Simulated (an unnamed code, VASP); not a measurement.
**Two plane-wave programs on In2SnTe2**

Contents of INCAR:

```
SYSTEM = In2SnTe2
ALGO     = Fast           ! electronic algorithm
EDIFF    = 1E-6           ! SCF threshold, eV
EDIFFG   = -0.04          ! ionic threshold
ENCUT    = 600            ! plane-wave cutoff, eV
GGA      = PE             ! functional
IBRION   = 2              ! ionic algorithm
ISIF     = 3              ! what is computed and relaxed
ISMEAR   = 0              ! smearing method
LASPH    = .True.         ! aspherical terms in the spheres
LCHARG   = .False.        ! write CHGCAR
LREAL    = .False.        ! projectors in reciprocal space
LWAVE    = .False.        ! write WAVECAR
NELM     = 60             ! most SCF steps
NSW      = 90             ! ionic steps
PREC     = Accurate       ! precision mode
SIGMA    = 0.1            ! smearing width, eV
```

File KPOINTS:

```
k-points
0
Gamma
  6 6 2
  0 0 0
```

The input POSCAR:

```
In2SnTe2
1.0
    4.8196427500      0.0000000000      0.0000000000
   -2.4098213700      4.1739330600      0.0000000000
    0.0000000000      0.0000000000      8.7158713300
In Sn Te
2 1 2
Direct
    0.3333333300      0.6666666700      0.5218095300
    0.6666666700      0.3333333300      0.5218095300
    0.0000000000      0.0000000000      0.2244569500
    0.3333333300      0.6666666700      0.8337625700
    0.6666666700      0.3333333300      0.8337625700
```

Input for the unnamed code:

```yaml
crystal:
  lattice:
    - [4.81964275, 0.0, 0.0]
    - [-2.40982137, 4.17393306, 0.0]
    - [0.0, 0.0, 8.71587133]
  atoms:
    - { symbol: In, position: [0.33333333, 0.66666667, 0.52180953] }
    - { symbol: In, position: [0.66666667, 0.33333333, 0.52180953] }
    - { symbol: Sn, position: [0.0, 0.0, 0.22445695] }
    - { symbol: Te, position: [0.33333333, 0.66666667, 0.83376257] }
    - { symbol: Te, position: [0.66666667, 0.33333333, 0.83376257] }
basis:
  ecutwfc: 420
kpoints:
  mp_grid: { grid: [6, 6, 2] }
hamiltonian:
  xc: pbe
scf:
  occupations: { method: gaussian, width: 0.1 }
  lower_state_search: "off"
output:
  forces: true
  stress: true
  eigenvalues: true
relax:
  adjacent_minimum: "off"
  f_tol: 0.04
  max_steps: 70
  cell: { stress_tol: 0.4 }
```

Alike in both runs: task relaxation of cell and atoms; functional PBE; k mesh 6 × 6 × 2; occupations gaussian, width 0.1 eV; no spin polarisation.

|  | VASP | unnamed code |
| --- | --- | --- |
| version | VASP 6.6.1 | unnamed code |
| potentials or method | VASP PAW PBE potentials, release 64 (In_d, Sn_d, Te) | scalar-relativistic, plane waves, PAW |
| plane-wave cutoff (eV) | 600 | 420 |
| valence electrons in the cell | 52 | 72 |

```tsv
	VASP	unnamed code	unnamed code less VASP
gap on the k mesh at the Fermi level, each at its own relaxed structure (eV)	none	none	-
relaxed volume (Å³/atom)	32.80	32.91	+0.106
relaxed length of the cell vector where the two differ most in proportion (Å)	6.524	6.539	+0.0150
```

A gap of «none» marks a metal or a gap that the smearing closes. VASP's potentials hold 52 valence electrons a cell and the unnamed code's 72, so a difference there can come from the potentials and not from the codes.

The k mesh is coarse, so the values compare programs but aren't converged. Spin-orbit coupling is off throughout.

Time and hardware:

- unnamed code: 56 s of wall time on 1 thread of an Intel Xeon 6975P-C (Granite Rapids), started by `dft run input.yaml --threads 1 --pin off --max-ram 2560MiB --backend cpu --events-out ev --progress --plain --runs-dir out`.

Each time is that of a single run on a host shared with other jobs, which can slow it. The unnamed code's time covers its whole relaxation, of 11 steps. The unnamed code was a development build.
